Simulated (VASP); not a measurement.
# ZnB2Ir2Cl (P1) in VASP: single point with PBE

Aim: the single point of ZnB2Ir2Cl with PBE.

Program: VASP 6.6.1. These are calculated values, not measurements. Logs are shortened: lines on timing, memory, paths and dates and some standing lists are left out, and cuts for length are marked.

### Step 1. The cell of the first run

The typed cell holds 6 atoms: a = 3.364 Å, b = 3.370 Å, c = 7.525 Å, α = 77.25°, β = 76.84°, γ = 89.90°.

### Step 2. Single point, PBE

INCAR reads:

```
PREC = Accurate
ENCUT = 420
EDIFF = 1E-6
ISMEAR = -1
SIGMA = 0.1
LREAL = False
LASPH = True
NELM = 120
ALGO = Normal
ISIF = 2
LWAVE = False
LCHARG = False
GGA = PE
NBANDS = 30
GGA_COMPAT = False
```

KPOINTS reads:

```
regular mesh
0
Gamma
  4 4 2
```

POSCAR reads:

```
ZnB2Ir2Cl
1.0
    0.0028540000      3.3636330000     -0.0066890000
    3.3697820000      0.0028540000      0.0062680000
    1.6729710000      1.6974890000     -7.1375640000
Ir B Zn Cl
2 2 1 1
Direct
    0.3479397218      0.3614164653      0.2560040078
    0.6490491922      0.6447431813      0.7402714372
    0.8671680492      0.2961320666      0.4359726468
    0.3184719168      0.6825864905      0.4450133398
   -0.0105490782     -0.0181687373      1.0163671641
    0.1155025065      0.1364048811      0.7232651630
```

Potentials or basis: VASP PAW PBE potentials, release 64 (Ir, B, Zn, Cl).

Launch:

```console
cat potpaw_PBE.64/Ir/POTCAR potpaw_PBE.64/B/POTCAR potpaw_PBE.64/Zn/POTCAR potpaw_PBE.64/Cl/POTCAR > POTCAR
mpirun -np 1 vasp_std > vasp.out
```

OUTCAR:

```text
PREC = Accurate
   ENCUT = 420
   EDIFF = 1E-6
   ISMEAR = -1
   LREAL = False
   LASPH = True
   NELM = 120
   ISIF = 2
   GGA = PE

 ion  position               nearest neighbor table
   1  0.348  0.361  0.256-   3 1.84   4 1.95   4 2.40   3 2.42   5 2.89   5 2.90   5 2.96   5 2.98

   2  0.649  0.645  0.740-   6 2.25   6 2.33   6 2.45   6 2.53   4 2.68   3 2.75   4 2.76   3 2.76
                             5 3.01   5 3.08   5 3.11   5 3.18
   3  0.867  0.296  0.436-   1 1.84   4 2.02   1 2.42   2 2.75   2 2.76
   4  0.318  0.683  0.445-   1 1.95   3 2.02   1 2.40   2 2.68   2 2.76
   5  0.989  0.982  0.016-   6 2.09   1 2.89   1 2.90   1 2.96   1 2.98   2 3.01   2 3.08   2 3.11
                             2 3.18
   6  0.116  0.136  0.723-   5 2.09   2 2.25   2 2.33   2 2.45   2 2.53

  LATTYP: Found a triclinic cell.
 ALAT       =     8.8920931154
 B/A-ratio  =     0.3782732387
 C/A-ratio  =     0.3789646593
 COS(alpha) =     0.0016917199
 COS(beta)  =     0.1934348636
 COS(gamma) =     0.5645334545

  Lattice vectors:

 A1 = (  -1.7025190000,  -5.0326310000,  -7.1304540000)
 A2 = (  -0.0028540000,  -3.3636330000,   0.0066890000)
 A3 = (  -3.3697820000,  -0.0028540000,  -0.0062680000)

Analysis of symmetry for initial positions (statically):
=====================================================================
 Subroutine PRICEL returns:
 Original cell was already a primitive cell.

 Routine SETGRP: Setting up the symmetry group for a
 triclinic supercell.

 Subroutine GETGRP returns: Found  1 space group operations
 (whereof  1 operations were pure point group operations)
 out of a pool of  2 trial point group operations.

The static configuration has the point symmetry C_1 .

Analysis of symmetry for dynamics (positions and initial velocities):
=====================================================================
 Subroutine PRICEL returns:
 Original cell was already a primitive cell.

 Routine SETGRP: Setting up the symmetry group for a
 triclinic supercell.

 Subroutine GETGRP returns: Found  1 space group operations
 (whereof  1 operations were pure point group operations)
 out of a pool of  2 trial point group operations.

The dynamic configuration has the point symmetry C_1 .

 Subroutine INISYM returns: Found  1 space group operations
 (whereof  1 operations are pure point group operations),
 and found     1 'primitive' translations

----------------------------------------------------------------------------------------

                                     Primitive cell

  volume of cell :      80.8992

  direct lattice vectors                    reciprocal lattice vectors
     0.002854000  3.363633000 -0.006689000    -0.000383322  0.297438413  0.070648354
     3.369782000  0.002854000  0.006268000     0.296625925 -0.000113476  0.069499054
     1.672971000  1.697489000 -7.137564000     0.000260847 -0.000278845 -0.140108999

  length of vectors
     3.363640862  3.369789038  7.524966493     0.305713831  0.304658942  0.140109519

  position of ions in fractional coordinates (direct lattice)
     0.347939722  0.361416465  0.256004008
     0.649049192  0.644743181  0.740271437
     0.867168049  0.296132067  0.435972647
     0.318471917  0.682586491  0.445013340
     0.989450922  0.981831263  0.016367164
     0.115502507  0.136404881  0.723265163

  ion indices of the primitive-cell ions
   primitive index   ion index
                 1           1
                 2           2
                 3           3
                 4           4
                 5           5
                 6           6

----------------------------------------------------------------------------------------

 KPOINTS: regular mesh

Automatic generation of k-mesh.
 Grid dimensions read from file:
 generate k-points for:    4    4    2

 Generating k-lattice:

  Cartesian coordinates                     Fractional coordinates (reciprocal lattice)
    -0.000095831  0.074359603  0.017662088     0.250000000 -0.000000000  0.000000000
     0.074156481 -0.000028369  0.017374764     0.000000000  0.250000000  0.000000000
     0.000130424 -0.000139423 -0.070054499    -0.000000000 -0.000000000  0.500000000

  Length of vectors
     0.076428458  0.076164736  0.070054760

  Shift w.r.t. Gamma in fractional coordinates (k-lattice)
     0.000000000  0.000000000  0.000000000

 Subroutine IBZKPT returns following result:
 ===========================================

 Found     20 irreducible k-points:

 Following reciprocal coordinates:
            Coordinates               Weight
  0.000000  0.000000  0.000000      1.000000
  0.250000  0.000000  0.000000      2.000000
  0.500000  0.000000  0.000000      1.000000
  0.000000  0.250000  0.000000      2.000000
  0.250000  0.250000  0.000000      2.000000
  0.500000  0.250000  0.000000      2.000000
[... 12 lines left out ...]
  0.250000  0.500000  0.500000      2.000000
  0.500000  0.500000  0.500000      1.000000
   k-points           NKPTS =     20   k-points in BZ     NKDIM =     20   number of bands    NBANDS=     30
   number of dos      NEDOS =    301   number of ions     NIONS =      6
   total plane-waves  NPLWV =  28800
   dimension x,y,z NGX =    24 NGY =   24 NGZ =   50
   dimension x,y,z NGXF=    48 NGYF=   48 NGZF=  100
   ions per type =               2   2   1   1
   NGX,Y,Z   is equivalent  to a cutoff of  11.86, 11.84, 11.05 a.u.
   NGXF,Y,Z  is equivalent  to a cutoff of  23.72, 23.68, 22.09 a.u.
 SYSTEM =  unknown system
   PREC   = accura    normal or accurate (medium, high low for compatibility)
   ISTART =      0    job   : 0-new  1-cont  2-samecut
   ICHARG =      2    charge: 1-file 2-atom 10-const
   ISPIN  =      1    spin polarized calculation?
   LNONCOLLINEAR =      F non collinear calculations
   LSORBIT =      F    spin-orbit coupling
   LASPH  =      T    aspherical Exc in radial PAW
   ENCUT  =  420.0 eV  30.87 Ry    5.56 a.u.   5.62  5.63 12.57*2*pi/ulx,y,z
   NELM   =    120;   NELMIN=  2; NELMDL= -5     # of ELM steps
   EDIFF  = 0.1E-05   stopping-criterion for ELM
   LREAL  =      F    real-space projection
   EDIFFG = 0.1E-04   stopping-criterion for IOM
   NSW    =      0    number of steps for IOM
   IBRION =     -1    ionic relax: 0-MD 1-quasi-New 2-CG
   NFREE  =      0    steps in history (QN), initial steepest desc. (CG)
   ISIF   =      2    stress and relaxation
   ISYM   =      2    0-nonsym 1-usesym 2-fastsym
   POTIM  = 0.5000    time-step for ionic-motion
   TEBEG  =    0.0;   TEEND  =   0.0 temperature during run
   PSTRESS=    0.0 pullay stress
   NELECT =      43.0000    total number of electrons
   NUPDOWN=      -1.0000    fix difference up-down
   EMIN   =  10.00;   EMAX   =-10.00  energy-range for DOS
   EFERMI =   0.00;   METHOD = LEGACY
   ISMEAR =    -1;   SIGMA  =   0.10  broadening in eV -4-tet -1-fermi 0-gaus
   EFERMI_NEDOS =   21; number of points for ismear=-14 and -15
   IALGO  =     38    algorithm
   IMIX   =      4    mixing-type and parameters
     AMIX     =   0.40;   BMIX     =  1.00
     AMIX_MAG =   1.60;   BMIX_MAG =  1.00
  volume/ion in A,a.u.               =      13.48        90.99
  Fermi-wavevector in a.u.,A,eV,Ry     =   1.326120  2.506004 23.927142  1.758595
  Thomas-Fermi vector in A             =   2.455531
   LORBIT       =      0    0 simple, 1 ext, 2 COOP (PROOUT), +10 PAW based schemes
   GGA     = PE    functional components
   LHFCALC =     F    Hartree Fock is set to
   AEXX    =    0.0000 exact exchange contribution
   IVDW    =     0    specifies the selected vdW correction
   LEPSILON=     F    determine dielectric tensor
   LRPA    =     F    only Hartree local field effects (RPA)
 non-spin polarized calculation
  energy-cutoff  :      420.00
  volume of cell :       80.90
 maximum number of plane-waves:      1602
 NGX is ok and might be reduce to    24
   NGX = 11   NGY = 11   NGZ = 25

 number of electron      42.9999983 magnetization

 Free energy of the ion-electron system (eV)
  ---------------------------------------------------
  ext. energy  EPLUGINS =         0.00000000
  ---------------------------------------------------
  free energy    TOTEN  =       -27.53790697 eV

  energy without entropy =      -27.44135488  energy(sigma->0) =      -27.48963093

 E-fermi :   6.8813     XC(G=0): -11.9075

 val. band max:        6.8291339307   @ k =   0.2500   0.0000   0.0000
 cond. band min:       6.8829755634   @ k =   0.5000   0.2500   0.5000
 fundamental gap:      0.0538416326
 Fermi energy:         6.8812763856

 k-point     1 :       0.0000    0.0000    0.0000
  band No.  band energies     occupation
      1     -13.1460      2.00000
      2      -4.8449      2.00000
      3      -2.3954      2.00000
      4      -0.9158      2.00000
      5      -0.9014      2.00000
      6      -0.7090      2.00000
[... 22 lines left out ...]
     29      13.2270      0.00000
     30      13.4995      0.00000

 k-point     2 :       0.2500    0.0000    0.0000
  band No.  band energies     occupation
      1     -12.7534      2.00000
      2      -4.4454      2.00000
      3      -2.5383      2.00000
      4      -2.0093      2.00000
      5      -1.4465      2.00000
      6      -0.6740      2.00000
[... 22 lines left out ...]
     29      12.5446      0.00000
     30      12.8861      0.00000

 k-point     3 :       0.5000    0.0000    0.0000
  band No.  band energies     occupation
      1     -12.2923      2.00000
      2      -4.1583      2.00000
      3      -3.6934      2.00000
      4      -2.0294      2.00000
      5      -1.7030      2.00000
      6      -1.1646      2.00000
[... 550 lines left out ...]
     29      12.3455      0.00000
     30      13.0091      0.00000

 k-point    20 :       0.5000    0.5000    0.5000
  band No.  band energies     occupation
      1     -12.4069      2.00000
      2      -2.9339      2.00000
      3      -2.2342      2.00000
      4      -1.9128      2.00000
      5      -1.1319      2.00000
      6      -0.7450      2.00000
[... 22 lines left out ...]
     29      11.5634      0.00000
     30      11.9622      0.00000

------------------------ aborting loop because EDIFF is reached ----------------------------------------

  FORCE on cell =-STRESS in cart. coord.  units (eV):
  Direction    XX          YY          ZZ          XY          YZ          ZX
  --------------------------------------------------------------------------------------
  -------------------------------------------------------------------------------------
  Total        4.6202115      6.0077088      2.9150073      1.3671888      4.4371896     -1.7904315
  in kB       91.5015334    118.9803902     57.7306123     27.0766541     87.8768543    -35.4588147
  external PRESSURE =      89.4041786 kB  Pullay stress =       0.0000000 kB

 VOLUME and BASIS-vectors are now :
 -----------------------------------------------------------------------------
  energy-cutoff  :      420.00
  volume of cell :       80.90
      direct lattice vectors                 reciprocal lattice vectors
     0.002854000  3.363633000 -0.006689000    -0.000383322  0.297438413  0.070648354
     3.369782000  0.002854000  0.006268000     0.296625925 -0.000113476  0.069499054
     1.672971000  1.697489000 -7.137564000     0.000260847 -0.000278845 -0.140108999

 POSITION                                       TOTAL-FORCE (eV/Angst)
 -----------------------------------------------------------------------------------
      1.64718      1.60594     -1.82731        -1.952162      3.527987      2.017420
      3.41295      3.44161     -5.28404        -0.737078     -1.684146      2.625857
      1.72975      3.65774     -3.11573         0.497428     -4.164586     -1.437442
      3.04557      1.82858     -3.17416         2.081169      0.370849     -0.003945
      3.33876      3.35873     -0.11729        -0.116259      0.245305     -3.585823
      1.66999      1.61663     -5.16227         0.226902      1.704592      0.383933
 -----------------------------------------------------------------------------------
    total drift:                                0.000435      0.000159     -0.000886

  FREE ENERGIE OF THE ION-ELECTRON SYSTEM (eV)
  ---------------------------------------------------
  free  energy   TOTEN  =       -27.5379069741 eV

  energy  without entropy=      -27.4413548794  energy(sigma->0) =      -27.48963093
```

Wall time 35 s (1 thread of Intel Xeon 8481C, shared host); peak memory 0.19 GiB.

What came out:

* Free energy: -27.5379 eV
* Pressure: 8.9 GPa
* Largest force: 4.509 eV/Å
* Band gap on the k mesh: zero (an odd number of electrons rules out a gap without spin polarisation)

Forces on the atoms (eV/Å):
```
Ir  -1.952  3.528  2.017
Ir  -0.737 -1.684  2.626
B    0.497 -4.165 -1.437
B    2.081  0.371 -0.004
Zn  -0.116  0.245 -3.586
Cl   0.227  1.705  0.384
```

Caveat: the k points lie up to 0.48 Å⁻¹ apart, too coarse for converged energies and pressures of a metal; spin-orbit coupling is left out, which moves the levels of the heavy elements; an odd number of electrons without spin polarisation forces a metal; a magnetic or distorted state may lie lower.

The gap in the log of VASP goes by the Fermi energy; the results here count the filled bands.